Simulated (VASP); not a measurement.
# FePt (P4/mmm) in VASP: notebook

Runs on FePt. Level: PBE. Tasks: single point.

Everything below comes from runs of VASP 6.6.1. Logs are shortened: lines on timing, memory, paths and dates and some standing lists are left out, and cuts for length are marked.

## 1. The cell of the first run

The structure is tetragonal, space group P4/mmm (No. 123). Conventional cell: a = 2.668 Å, b = 2.668 Å, c = 3.644 Å, α = 90.00°, β = 90.00°, γ = 90.00°. Within 3.5 Å of Fe (site symmetry 4/mmm) lie 8 Pt at 2.62 Å and 4 Fe at 2.67 Å. Within 3.5 Å of Pt (site symmetry 4/mmm) lie 8 Fe at 2.62 Å and 4 Pt at 2.67 Å.

## 2. Single point, PBE, collinear spin, ferromagnetic start

INCAR

```
PREC = Accurate
ENCUT = 520
EDIFF = 1E-6
ISMEAR = -1
SIGMA = 0.05
LREAL = F
LASPH = T
NELM = 150
ALGO = Normal
ISIF = 2
LWAVE = F
LCHARG = T
ISPIN = 2
MAGMOM = 4.5 0
LORBIT = 11
LMAXMIX = 4
GGA = PE
LELF = T
LVHAR = T
NBANDS = 20
```

KPOINTS

```
regular mesh
0
Gamma
  8 8 6
```

POSCAR

```
FePt
1.0
    2.6679027671      0.0000000000      0.0000000000
    0.0000000000      2.6679027671      0.0000000000
    0.0000000000      0.0000000000      3.6440603244
Fe Pt
1 1
Direct
    0.0000000000      0.0000000000      0.0000000000
    0.5000000000      0.5000000000      0.5000000000
```

Potentials or basis: VASP PAW PBE potentials, release 64 (Fe, Pt).

Launch:

```
$ cat potpaw_PBE.64/Fe/POTCAR potpaw_PBE.64/Pt/POTCAR > POTCAR
$ mpirun -np 1 vasp_std > vasp.out
```

OUTCAR:

```text
PREC = Accurate
   ENCUT = 520
   EDIFF = 1E-6
   ISMEAR = -1
   LREAL = F
   LASPH = T
   NELM = 150
   ISIF = 2
   ISPIN = 2
   LORBIT = 11
   GGA = PE

 ion  position               nearest neighbor table
   1  0.000  0.000  0.000-   2 2.62   2 2.62   2 2.62   2 2.62   2 2.62   2 2.62   2 2.62   2 2.62

   2  0.500  0.500  0.500-   1 2.62   1 2.62   1 2.62   1 2.62   1 2.62   1 2.62   1 2.62   1 2.62

  LATTYP: Found a simple tetragonal cell.
 ALAT       =     2.6679027671
 C/A-ratio  =     1.3658894804

  Lattice vectors:

 A1 = (   2.6679027671,   0.0000000000,   0.0000000000)
 A2 = (   0.0000000000,   2.6679027671,   0.0000000000)
 A3 = (   0.0000000000,   0.0000000000,   3.6440603244)

Analysis of symmetry for initial positions (statically):
=====================================================================
 Subroutine PRICEL returns:
 Original cell was already a primitive cell.

 Routine SETGRP: Setting up the symmetry group for a
 simple tetragonal supercell.

 Subroutine GETGRP returns: Found 16 space group operations
 (whereof 16 operations were pure point group operations)
 out of a pool of 16 trial point group operations.

The static configuration has the point symmetry D_4h.

Analysis of symmetry for dynamics (positions and initial velocities):
=====================================================================
 Subroutine PRICEL returns:
 Original cell was already a primitive cell.

 Routine SETGRP: Setting up the symmetry group for a
 simple tetragonal supercell.

 Subroutine GETGRP returns: Found 16 space group operations
 (whereof 16 operations were pure point group operations)
 out of a pool of 16 trial point group operations.

The dynamic configuration has the point symmetry D_4h.

Analysis of structural, dynamic, and magnetic symmetry:
=====================================================================
 Subroutine PRICEL returns:
 Original cell was already a primitive cell.

 Routine SETGRP: Setting up the symmetry group for a
 simple tetragonal supercell.

 Subroutine GETGRP returns: Found 16 space group operations
 (whereof 16 operations were pure point group operations)
 out of a pool of 16 trial point group operations.

The overall configuration has the point symmetry D_4h.

 Subroutine INISYM returns: Found 16 space group operations
 (whereof 16 operations are pure point group operations),
 and found     1 'primitive' translations

----------------------------------------------------------------------------------------

                                     Primitive cell

  volume of cell :      25.9373

  direct lattice vectors                    reciprocal lattice vectors
     2.667902767  0.000000000  0.000000000     0.374826254  0.000000000  0.000000000
     0.000000000  2.667902767  0.000000000     0.000000000  0.374826254  0.000000000
     0.000000000  0.000000000  3.644060324     0.000000000  0.000000000  0.274419167

  length of vectors
     2.667902767  2.667902767  3.644060324     0.374826254  0.374826254  0.274419167

  position of ions in fractional coordinates (direct lattice)
     0.000000000  0.000000000  0.000000000
     0.500000000  0.500000000  0.500000000

  ion indices of the primitive-cell ions
   primitive index   ion index
                 1           1
                 2           2

----------------------------------------------------------------------------------------

 KPOINTS: regular mesh

Automatic generation of k-mesh.
 Grid dimensions read from file:
 generate k-points for:    8    8    6

 Generating k-lattice:

  Cartesian coordinates                     Fractional coordinates (reciprocal lattice)
     0.046853282  0.000000000  0.000000000     0.125000000  0.000000000  0.000000000
     0.000000000  0.046853282  0.000000000     0.000000000  0.125000000  0.000000000
     0.000000000  0.000000000  0.045736528     0.000000000  0.000000000  0.166666667

  Length of vectors
     0.046853282  0.046853282  0.045736528

  Shift w.r.t. Gamma in fractional coordinates (k-lattice)
     0.000000000  0.000000000  0.000000000

 Subroutine IBZKPT returns following result:
 ===========================================

 Found     60 irreducible k-points:

 Following reciprocal coordinates:
            Coordinates               Weight
  0.000000  0.000000  0.000000      1.000000
  0.125000  0.000000  0.000000      4.000000
  0.250000  0.000000  0.000000      4.000000
  0.375000  0.000000  0.000000      4.000000
  0.500000  0.000000  0.000000      2.000000
  0.125000  0.125000  0.000000      4.000000
[... 16 lines left out ...]
  0.375000  0.125000  0.166667     16.000000
  0.500000  0.125000  0.166667      8.000000
 [... further k-points ...]
   k-points           NKPTS =     60   k-points in BZ     NKDIM =     60   number of bands    NBANDS=     20
   number of dos      NEDOS =    301   number of ions     NIONS =      2
   total plane-waves  NPLWV =  11200
   dimension x,y,z NGX =    20 NGY =   20 NGZ =   28
   dimension x,y,z NGXF=    40 NGYF=   40 NGZF=   56
   ions per type =               1   1
   NGX,Y,Z   is equivalent  to a cutoff of  12.46, 12.46, 12.77 a.u.
   NGXF,Y,Z  is equivalent  to a cutoff of  24.93, 24.93, 25.55 a.u.
 SYSTEM =  unknown system
   PREC   = accura    normal or accurate (medium, high low for compatibility)
   ISTART =      0    job   : 0-new  1-cont  2-samecut
   ICHARG =      2    charge: 1-file 2-atom 10-const
   ISPIN  =      2    spin polarized calculation?
   LNONCOLLINEAR =      F non collinear calculations
   LSORBIT =      F    spin-orbit coupling
   LASPH  =      T    aspherical Exc in radial PAW
   ENCUT  =  520.0 eV  38.22 Ry    6.18 a.u.   4.96  4.96  6.78*2*pi/ulx,y,z
   NELM   =    150;   NELMIN=  2; NELMDL= -5     # of ELM steps
   EDIFF  = 0.1E-05   stopping-criterion for ELM
   LREAL  =      F    real-space projection
   EDIFFG = 0.1E-04   stopping-criterion for IOM
   NSW    =      0    number of steps for IOM
   IBRION =     -1    ionic relax: 0-MD 1-quasi-New 2-CG
   NFREE  =      0    steps in history (QN), initial steepest desc. (CG)
   ISIF   =      2    stress and relaxation
   ISYM   =      2    0-nonsym 1-usesym 2-fastsym
   POTIM  = 0.5000    time-step for ionic-motion
   TEBEG  =    0.0;   TEEND  =   0.0 temperature during run
   PSTRESS=    0.0 pullay stress
   NELECT =      18.0000    total number of electrons
   NUPDOWN=      -1.0000    fix difference up-down
   EMIN   =  10.00;   EMAX   =-10.00  energy-range for DOS
   EFERMI =   0.00;   METHOD = LEGACY
   ISMEAR =    -1;   SIGMA  =   0.05  broadening in eV -4-tet -1-fermi 0-gaus
   EFERMI_NEDOS =   21; number of points for ismear=-14 and -15
   IALGO  =     38    algorithm
   IMIX   =      4    mixing-type and parameters
     AMIX     =   0.40;   BMIX     =  1.00
     AMIX_MAG =   1.60;   BMIX_MAG =  1.00
  volume/ion in A,a.u.               =      12.97        87.52
  Fermi-wavevector in a.u.,A,eV,Ry     =   1.449407  2.738983 28.582873  2.100782
  Thomas-Fermi vector in A             =   2.567138
   LORBIT       =     11    0 simple, 1 ext, 2 COOP (PROOUT), +10 PAW based schemes
   GGA     = PE    functional components
   LHFCALC =     F    Hartree Fock is set to
   AEXX    =    0.0000 exact exchange contribution
   IVDW    =     0    specifies the selected vdW correction
   LEPSILON=     F    determine dielectric tensor
   LRPA    =     F    only Hartree local field effects (RPA)
 spin polarized calculation
  energy-cutoff  :      520.00
  volume of cell :       25.94
 maximum number of plane-waves:       724
 NGX is ok and might be reduce to    20

 number of electron      18.0000006 magnetization       3.2415890

 Free energy of the ion-electron system (eV)
  ---------------------------------------------------
  ext. energy  EPLUGINS =         0.00000000
  ---------------------------------------------------
  free energy    TOTEN  =       -14.70952599 eV

  energy without entropy =      -14.70045530  energy(sigma->0) =      -14.70499065

 E-fermi :   9.5386     XC(G=0): -13.4196

 val. band max:        9.5365178842   @ k =   0.5000   0.0000   0.3333
 cond. band min:       9.5397337918   @ k =   0.2500   0.2500   0.1667
 fundamental gap:      0.0032159076
 Fermi energy:         9.5386470049

 spin component 1

 k-point     1 :       0.0000    0.0000    0.0000
  band No.  band energies     occupation
      1      -0.5180      1.00000
      2       2.7442      1.00000
      3       2.8940      1.00000
      4       5.9667      1.00000
      5       5.9667      1.00000
      6       6.5678      1.00000
[... 12 lines left out ...]
     19      31.5783      0.00000
     20      31.5783      0.00000
[... 507 lines left out ...]
 k-point    24 :       0.5000    0.1250    0.1667
  band No.  band energies     occupation
      1       3.4150      1.00000
      2       3.5629      1.00000
      3       4.8873      1.00000
      4       4.9854      1.00000
      5       5.7386      1.00000
      6       6.2665      1.00000
[... 12 lines left out ...]
     19      30.2637      0.00000
     20      32.2054      0.00000

 [... further k-points ...]

 spin component 2

 k-point     1 :       0.0000    0.0000    0.0000
  band No.  band energies     occupation
      1      -0.3641      1.00000
      2       3.2889      1.00000
      3       3.3110      1.00000
      4       7.0331      1.00000
      5       7.0331      1.00000
      6       8.6544      1.00000
[... 12 lines left out ...]
     19      31.6938      0.00000
     20      31.6938      0.00000
[... 507 lines left out ...]
 k-point    24 :       0.5000    0.1250    0.1667
  band No.  band energies     occupation
      1       3.7367      1.00000
      2       3.9704      1.00000
      3       5.2901      1.00000
      4       5.4396      1.00000
      5       6.7156      1.00000
      6       7.6815      1.00000
[... 12 lines left out ...]
     19      30.7994      0.00000
     20      32.2589      0.00000

 [... further k-points ...]

------------------------ aborting loop because EDIFF is reached ----------------------------------------

  FORCE on cell =-STRESS in cart. coord.  units (eV):
  Direction    XX          YY          ZZ          XY          YZ          ZX
  --------------------------------------------------------------------------------------
  -------------------------------------------------------------------------------------
  Total        3.0664664      3.0664664      3.1938489      0.0000000      0.0000000      0.0000000
  in kB      189.4188714    189.4188714    197.2874185      0.0000000      0.0000000      0.0000000
  external PRESSURE =     192.0417204 kB  Pullay stress =       0.0000000 kB

 VOLUME and BASIS-vectors are now :
 -----------------------------------------------------------------------------
  energy-cutoff  :      520.00
  volume of cell :       25.94
      direct lattice vectors                 reciprocal lattice vectors
     2.667902767  0.000000000  0.000000000     0.374826254  0.000000000  0.000000000
     0.000000000  2.667902767  0.000000000     0.000000000  0.374826254  0.000000000
     0.000000000  0.000000000  3.644060324     0.000000000  0.000000000  0.274419167

 POSITION                                       TOTAL-FORCE (eV/Angst)
 -----------------------------------------------------------------------------------
      0.00000      0.00000      0.00000         0.000000      0.000000      0.000000
      1.33395      1.33395      1.82203         0.000000      0.000000      0.000000
 -----------------------------------------------------------------------------------
    total drift:                               -0.000000      0.000000      0.000000

  FREE ENERGIE OF THE ION-ELECTRON SYSTEM (eV)
  ---------------------------------------------------
  free  energy   TOTEN  =       -14.7095259889 eV

  energy  without entropy=      -14.7004553024  energy(sigma->0) =      -14.70499065

 total charge

# of ion       s       p       d       tot
------------------------------------------
    1        0.434   0.508   6.178   7.120
    2        0.750   0.747   8.098   9.595
--------------------------------------------------
tot          1.183   1.255  14.276  16.714

 magnetization (x)

# of ion       s       p       d       tot
------------------------------------------
    1        0.004  -0.003   2.851   2.852
    2       -0.024  -0.064   0.438   0.349
--------------------------------------------------
tot         -0.020  -0.067   3.289   3.201
```

Run time: 83 s. Hardware: 1 thread of Intel Xeon (Emerald Rapids), shared host; peak memory 0.18 GiB.

What came out:

| Item | Value |
| --- | --- |
| Free energy | -14.7095 eV |
| Pressure | 19.2 GPa |
| Net moment | 3.24 μB per cell |
| Site moments | Fe +2.85; Pt +0.35 μB |
| Valence electrons inside the program's atomic spheres | Fe 7.12; Pt 9.60 |

Caveat: the cell stands under pressure; spin-orbit coupling is left out, which moves the levels of the heavy elements.

## 3. Single point, PBE, collinear spin, ferromagnetic start

This run uses another cell than the first one, of 13.24 Å³/atom.

INCAR

```
ALGO = Normal
EDIFF = 1E-7
ENCUT = 520
GGA = PE
ISIF = 2
ISMEAR = -1
ISPIN = 2
LASPH = True
LCHARG = True
LELF = True
LMAXMIX = 4
LORBIT = 11
LREAL = False
LVHAR = True
LWAVE = False
MAGMOM = 4.5 0
NBANDS = 20
NELM = 150
PREC = Accurate
SIGMA = 0.05
```

KPOINTS

```
k-points
0
Gamma
  8 8 6
```

POSCAR

```
FePt
1.0
    2.6866914338      0.0000000000      0.0000000000
    0.0000000000      2.6866914338      0.0000000000
    0.0000000000      0.0000000000      3.6697235666
Fe Pt
1 1
Direct
    0.0000000000      0.0000000000      0.0000000000
    0.5000000000      0.5000000000      0.5000000000
```

Potentials or basis: VASP PAW PBE potentials, release 64 (Fe, Pt).

Launch:

```
$ cat potpaw_PBE.64/Fe/POTCAR potpaw_PBE.64/Pt/POTCAR > POTCAR
$ mpirun -np 1 vasp_std > vasp.out
```

Wall time 82 s (1 thread of Intel Xeon (Emerald Rapids), shared host); peak memory 0.18 GiB.

Results (log left out):

```yaml
Free_energy: -14.7654 eV
Pressure: 13.3 GPa
Net_moment: 3.28 μB per cell
Site_moments: Fe +2.89; Pt +0.35 μB
Valence_electrons_inside_the_program's_atomic_spheres: Fe 7.07; Pt 9.54
```

Stress tensor (GPa, compression positive):
```
12.98  0.00  0.00
 0.00 12.98  0.00
 0.00  0.00 13.82
```

Levels at points of the mesh, in eV from the Fermi level:
Spin up:
| k point | band 7 | band 8 | band 9 | band 10 | band 11 | band 12 | band 13 | band 14 | band 15 | band 16 |
| --- | --- | --- | --- | --- | --- | --- | --- | --- | --- | --- |
| (0.00, 0.00, 0.00) | -2.07 | -1.85 | -0.42 | -0.25 | -0.25 | 2.38 | 10.33 | 11.99 | 11.99 | 17.35 |
| (0.50, 0.00, 0.00) | -2.75 | -2.49 | -2.09 | -1.62 | 0.31 | 2.27 | 10.77 | 10.95 | 13.10 | 13.86 |
| (0.50, 0.50, 0.00) | -0.40 | -0.33 | -0.33 | 0.72 | 1.68 | 1.68 | 8.08 | 10.62 | 11.15 | 12.68 |
| (0.00, 0.00, 0.50) | -2.27 | -2.27 | -2.18 | -2.18 | -1.77 | -0.77 | 15.91 | 15.99 | 16.64 | 16.64 |
| (0.50, 0.00, 0.50) | -1.10 | -0.73 | -0.59 | -0.50 | -0.39 | -0.29 | 5.10 | 7.27 | 16.32 | 16.68 |
| (0.50, 0.50, 0.50) | -2.26 | -1.75 | -0.94 | 0.72 | 7.15 | 7.15 | 8.06 | 8.66 | 8.91 | 8.91 |
Spin down:
```tsv
k point	band 4	band 5	band 6	band 7	band 8	band 9	band 10	band 11	band 12	band 13
(0.00, 0.00, 0.00)	-2.42	-2.42	-0.83	-0.71	0.64	1.79	1.82	1.82	2.58	11.18
(0.50, 0.00, 0.00)	-3.57	-2.51	-1.34	-1.23	-0.96	0.54	0.75	2.62	2.73	11.57
(0.50, 0.50, 0.00)	-4.97	1.12	1.38	1.75	1.84	1.84	1.84	1.90	1.90	8.92
(0.00, 0.00, 0.50)	-2.57	-1.91	-1.91	-1.50	-0.50	0.17	0.48	0.48	1.51	16.34
(0.50, 0.00, 0.50)	-2.88	-2.30	-0.46	-0.45	-0.39	1.04	1.61	1.68	1.77	6.08
(0.50, 0.50, 0.50)	-2.06	-1.47	-1.42	-1.42	0.80	1.12	1.84	7.89	7.89	9.11
```

Caveat: the cell stands under pressure; spin-orbit coupling is left out, which moves the levels of the heavy elements.

[end of part 1 of 2]
